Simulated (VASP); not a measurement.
# Ta4N5 (I4/m) in VASP: further runs

The runs below take Ta4N5 through single point, relaxation of cell and atoms, with PBEsol.

Program: VASP 6.6.1. These are calculated values, not measurements. Logs are shortened: lines on timing, memory, paths and dates and some standing lists are left out, and cuts for length are marked.

### 1 The cell of the first run

Symmetry: I4/m, No. 87, tetragonal system. Conventional cell: a = 6.517 Å, b = 6.517 Å, c = 4.106 Å, α = 90.00°, β = 90.00°, γ = 90.00°. Ta (site symmetry m) has 6 N at 1.99 to 2.16 Å within 2.6 Å. N (site symmetry 4/m) has 4 Ta at 1.99 Å within 2.6 Å. Within 2.7 Å of N (site symmetry m) lie 5 Ta at 2.06 to 2.16 Å.

### 2 Single point, PBEsol (9.69 Å³/atom)

INCAR reads:

```
SYSTEM = Ta4N5
PREC = Accurate
ENCUT = 600
EDIFF = 1E-6
ISMEAR = 0
SIGMA = 0.1
LREAL = .False.
LASPH = .True.
NELM = 120
ALGO = Normal
ISIF = 2
LWAVE = .False.
LCHARG = .False.
GGA = PS
NBANDS = 44
GGA_COMPAT = .False.
```

KPOINTS reads:

```
regular mesh
0
Gamma
  10 10 10
  0 0 0
```

POSCAR reads:

```
Ta4N5
1.0
   -3.2585446105      3.2585446105      2.0530603908
    3.2585446105     -3.2585446105      2.0530603908
    3.2585446105      3.2585446105     -2.0530603908
Ta N
4 5
Direct
    0.7880711272      0.6031845594      0.3912556866
    0.3968154406      0.7880711272      0.1848865679
    0.6031845594      0.2119288728      0.8151134321
    0.2119288728      0.3968154406      0.6087443134
    0.5000000000      0.5000000000      0.0000000000
    0.9099167143      0.2942971608      0.2042138751
    0.7057028392      0.9099167143      0.6156195535
    0.2942971608      0.0900832857      0.3843804465
    0.0900832857      0.7057028392      0.7957861249
```

Potentials or basis: VASP PAW PBE potentials, release 64 (Ta_pv, N).

On the command line:

```bash
$ cat potpaw_PBE.64/Ta_pv/POTCAR potpaw_PBE.64/N/POTCAR > POTCAR
$ mpirun -np 1 vasp_std > vasp.out
```

OUTCAR:

```text
SYSTEM = Ta4N5
   PREC = Accurate
   ENCUT = 600
   EDIFF = 1E-6
   ISMEAR = 0
   LREAL = .False.
   LASPH = .True.
   NELM = 120
   ISIF = 2
   GGA = PS

 ion  position               nearest neighbor table
   1  0.788  0.603  0.391-   5 1.99   8 2.06   8 2.06   7 2.07   9 2.08   6 2.16   2 2.82   3 2.82
                             4 2.85   4 2.85   3 2.99   2 2.99   3 2.99   2 2.99   4 3.07
   2  0.397  0.788  0.185-   5 1.99   6 2.06   6 2.06   9 2.07   8 2.08   7 2.16   1 2.82   4 2.82
                             3 2.85   3 2.85   4 2.99   1 2.99   4 2.99   1 2.99   3 3.07
   3  0.603  0.212  0.815-   5 1.99   9 2.06   9 2.06   6 2.07   7 2.08   8 2.16   4 2.82   1 2.82
                             2 2.85   2 2.85   1 2.99   4 2.99   1 2.99   4 2.99   2 3.07
   4  0.212  0.397  0.609-   5 1.99   7 2.06   7 2.06   8 2.07   6 2.08   9 2.16   3 2.82   2 2.82
                             1 2.85   1 2.85   2 2.99   3 2.99   2 2.99   3 2.99   1 3.07
   5  0.500  0.500  0.000-   1 1.99   4 1.99   3 1.99   2 1.99
   6  0.910  0.294  0.204-   2 2.06   2 2.06   3 2.07   4 2.08   1 2.16
   7  0.706  0.910  0.616-   4 2.06   4 2.06   1 2.07   3 2.08   2 2.16
   8  0.294  0.090  0.384-   1 2.06   1 2.06   4 2.07   2 2.08   3 2.16
   9  0.090  0.706  0.796-   3 2.06   3 2.06   2 2.07   1 2.08   4 2.16

  LATTYP: Found a body centered tetragonal cell.
 ALAT       =     6.5170892210
 C/A-ratio  =     0.6300544066

  Lattice vectors:

 A1 = (  -3.2585446105,   3.2585446105,   2.0530603908)
 A2 = (   3.2585446105,  -3.2585446105,   2.0530603908)
 A3 = (   3.2585446105,   3.2585446105,  -2.0530603908)

Analysis of symmetry for initial positions (statically):
=====================================================================
 Subroutine PRICEL returns:
 Original cell was already a primitive cell.

 Routine SETGRP: Setting up the symmetry group for a
 body centered tetragonal supercell.

 Subroutine GETGRP returns: Found  8 space group operations
 (whereof  8 operations were pure point group operations)
 out of a pool of 16 trial point group operations.

The static configuration has the point symmetry C_4h.

Analysis of symmetry for dynamics (positions and initial velocities):
=====================================================================
 Subroutine PRICEL returns:
 Original cell was already a primitive cell.

 Routine SETGRP: Setting up the symmetry group for a
 body centered tetragonal supercell.

 Subroutine GETGRP returns: Found  8 space group operations
 (whereof  8 operations were pure point group operations)
 out of a pool of 16 trial point group operations.

The dynamic configuration has the point symmetry C_4h.
[... 123 lines left out ...]
   PSTRESS=    0.0 pullay stress
   NELECT =      69.0000    total number of electrons
   NUPDOWN=      -1.0000    fix difference up-down
   EMIN   =  10.00;   EMAX   =-10.00  energy-range for DOS
   EFERMI =   0.00;   METHOD = LEGACY
   ISMEAR =     0;   SIGMA  =   0.10  broadening in eV -4-tet -1-fermi 0-gaus
   EFERMI_NEDOS =   21; number of points for ismear=-14 and -15
   IALGO  =     38    algorithm
   IMIX   =      4    mixing-type and parameters
     AMIX     =   0.40;   BMIX     =  1.00
     AMIX_MAG =   1.60;   BMIX_MAG =  1.00
  volume/ion in A,a.u.               =       9.69        65.38
  Fermi-wavevector in a.u.,A,eV,Ry     =   1.514217  2.861456 31.196169  2.292854
  Thomas-Fermi vector in A             =   2.623904
   LORBIT       =      0    0 simple, 1 ext, 2 COOP (PROOUT), +10 PAW based schemes
   GGA     = PS    functional components
   LHFCALC =     F    Hartree Fock is set to
   AEXX    =    0.0000 exact exchange contribution
   IVDW    =     0    specifies the selected vdW correction
   LEPSILON=     F    determine dielectric tensor
   LRPA    =     F    only Hartree local field effects (RPA)
 non-spin polarized calculation
 Gauss-broadening in eV      SIGMA  =   0.10
  energy-cutoff  :      600.00
  volume of cell :       87.20
 maximum number of plane-waves:      2940
   NGX = 21   NGY = 21   NGZ = 21

 number of electron      69.0000001 magnetization

 Free energy of the ion-electron system (eV)
  ---------------------------------------------------
  ext. energy  EPLUGINS =         0.00000000
  ---------------------------------------------------
  free energy    TOTEN  =      -102.64670801 eV

  energy without entropy =     -102.64002116  energy(sigma->0) =     -102.64336458

 E-fermi :   9.0078     XC(G=0): -13.6357

 val. band max:        9.0052674459   @ k =   0.3000   0.0000  -0.0000
 cond. band min:       9.0136362616   @ k =   0.3000   0.3000   0.2000
 fundamental gap:      0.0083688157
 Fermi energy:         9.0077862914

 k-point     1 :       0.0000    0.0000    0.0000
  band No.  band energies     occupation
      1     -27.0781      2.00000
      2     -27.0575      2.00000
      3     -26.7997      2.00000
      4     -26.7997      2.00000
      5     -26.7845      2.00000
      6     -26.7845      2.00000
[... 1117 lines left out ...]
     43      12.5946      0.00000
     44      13.5652      0.00000

 [... further k-points ...]

------------------------ aborting loop because EDIFF is reached ----------------------------------------

  FORCE on cell =-STRESS in cart. coord.  units (eV):
  Direction    XX          YY          ZZ          XY          YZ          ZX
  --------------------------------------------------------------------------------------
  -------------------------------------------------------------------------------------
  Total       28.9186583     28.9186583     28.8485396      0.0000001     -0.0000000      0.0000000
  in kB      531.3487524    531.3487524    530.0603973      0.0000022     -0.0000000      0.0000000
  external PRESSURE =     530.9193007 kB  Pullay stress =       0.0000000 kB

 VOLUME and BASIS-vectors are now :
 -----------------------------------------------------------------------------
  energy-cutoff  :      600.00
  volume of cell :       87.20
      direct lattice vectors                 reciprocal lattice vectors
    -3.258544610  3.258544610  2.053060391     0.000000000  0.153442736  0.243538866
     3.258544610 -3.258544610  2.053060391     0.153442736  0.000000000  0.243538866
     3.258544610  3.258544610 -2.053060391     0.153442736  0.153442736  0.000000000

 POSITION                                       TOTAL-FORCE (eV/Angst)
 -----------------------------------------------------------------------------------
      0.67246      1.87739      2.05306        -0.001097      0.011531     -0.000000
      1.87739     -0.67246      2.05306         0.011531      0.001097     -0.000000
      1.38116      3.93101      0.00000        -0.011531     -0.001097      0.000000
      2.58608      1.38116     -0.00000         0.001097     -0.011531     -0.000000
      0.00000      0.00000      2.05306        -0.000000      0.000000     -0.000000
     -1.34058      2.67146      2.05306        -0.024937      0.014887     -0.000000
      2.67146      1.34058      2.05306         0.014887      0.024937      0.000000
      0.58708      1.91796     -0.00000        -0.014887     -0.024937     -0.000000
      4.59913      0.58708      0.00000         0.024937     -0.014887      0.000000
 -----------------------------------------------------------------------------------
    total drift:                                0.000000      0.000000      0.000000

  FREE ENERGIE OF THE ION-ELECTRON SYSTEM (eV)
  ---------------------------------------------------
  free  energy   TOTEN  =      -102.6467080063 eV

  energy  without entropy=     -102.6400211594  energy(sigma->0) =     -102.64336458
```

OSZICAR:

```text
N       E                     dE             d eps       ncg     rms          rms(c)
DAV:   1     0.741497439880E+03    0.74150E+03   -0.41408E+04 12864   0.186E+03
DAV:   2    -0.574774975265E+02   -0.79897E+03   -0.77389E+03 14232   0.542E+02
DAV:   3    -0.115402861099E+03   -0.57925E+02   -0.57048E+02 15384   0.140E+02
DAV:   4    -0.116672872942E+03   -0.12700E+01   -0.12623E+01 15632   0.205E+01
DAV:   5    -0.116692984944E+03   -0.20112E-01   -0.20077E-01 15360   0.230E+00    0.682E+01
DAV:   6    -0.103066415112E+03    0.13627E+02   -0.66930E+01 15496   0.427E+01    0.301E+01
DAV:   7    -0.102765168936E+03    0.30125E+00   -0.30485E+00 15256   0.930E+00    0.166E+01
DAV:   8    -0.102654688646E+03    0.11048E+00   -0.25343E-01 14796   0.298E+00    0.117E+00
DAV:   9    -0.102646609866E+03    0.80788E-02   -0.46164E-02 15952   0.999E-01    0.300E-01
DAV:  10    -0.102646881871E+03   -0.27200E-03   -0.43459E-03 15748   0.433E-01    0.151E-01
DAV:  11    -0.102646700049E+03    0.18182E-03   -0.93353E-04 15324   0.166E-01    0.299E-02
DAV:  12    -0.102646708960E+03   -0.89109E-05   -0.15046E-04 15260   0.584E-02    0.243E-02
DAV:  13    -0.102646708006E+03    0.95334E-06   -0.90653E-06 14808   0.171E-02
   1 F= -.10264671E+03 E0= -.10264336E+03  d E =-.668685E-02
```

stdout:

```text
POSCAR found type information on POSCAR TaN
 POSCAR found :  2 types and       9 ions
 scaLAPACK will be used
 -----------------------------------------------------------------------------
|                                                                             |
|                                                                             |
|     You enforced a specific xc type in the INCAR file but a different       |
|     I HOPE YOU KNOW WHAT YOU ARE DOING!                                     |
|                                                                             |
 -----------------------------------------------------------------------------

 LDA part: xc-table for (Slater+PW92), standard interpolation
 POSCAR, INCAR and KPOINTS ok, starting setup
 FFT: planning ... GRIDC
 FFT: planning ... GRID_SOFT
 FFT: planning ... GRID
 WAVECAR not read
 entering main loop
```

It took 14 min on 1 thread of Intel Xeon Platinum 8259CL at 2.50GHz (Skylake/Cascade Lake), shared host; peak memory 0.6 GiB.

What came out:

```yaml
Free_energy: -102.6467 eV
Pressure: 53.1 GPa
Largest_force: 0.029 eV/Å
Band_gap_on_the_k_mesh: zero (an odd number of electrons rules out a gap without spin polarisation)
```

Forces in eV/Å, atoms in the order of the input:
```
Ta  -0.001  0.012  0.000
Ta   0.012  0.001  0.000
Ta  -0.012 -0.001  0.000
Ta   0.001 -0.012  0.000
N    0.000  0.000  0.000
N   -0.025  0.015  0.000
N    0.015  0.025  0.000
N   -0.015 -0.025  0.000
N    0.025 -0.015  0.000
```

Stress tensor (GPa, compression positive):
```
53.13  0.00  0.00
 0.00 53.13  0.00
 0.00  0.00 53.01
```

Levels at points of the mesh, in eV from the Fermi level:
| k point | band 33 | band 34 | band 35 | band 36 | band 37 | band 38 |
| --- | --- | --- | --- | --- | --- | --- |
| (0.00, 0.00, 0.00) | -1.52 | -1.52 | -1.30 | 0.28 | 0.70 | 1.36 |
| (0.50, 0.00, 0.00) | -1.27 | 0.70 | 1.31 | 1.83 | 1.92 | 2.27 |
| (0.50, 0.50, 0.00) | -3.31 | -1.98 | -0.31 | 0.25 | 0.55 | 1.99 |
| (0.50, 0.50, 0.50) | -3.49 | -2.53 | -2.09 | -0.78 | -0.78 | 3.37 |

Caveat: the cell stands under pressure; the PAW data sets were made with another functional, which shifts forces and pressure a little; spin-orbit coupling is left out, which moves the levels of the heavy elements; an odd number of electrons without spin polarisation forces a metal; a magnetic or distorted state may lie lower.

[end of part 1 of 2]

The gap in the log of VASP goes by the Fermi energy; the results here count the filled bands.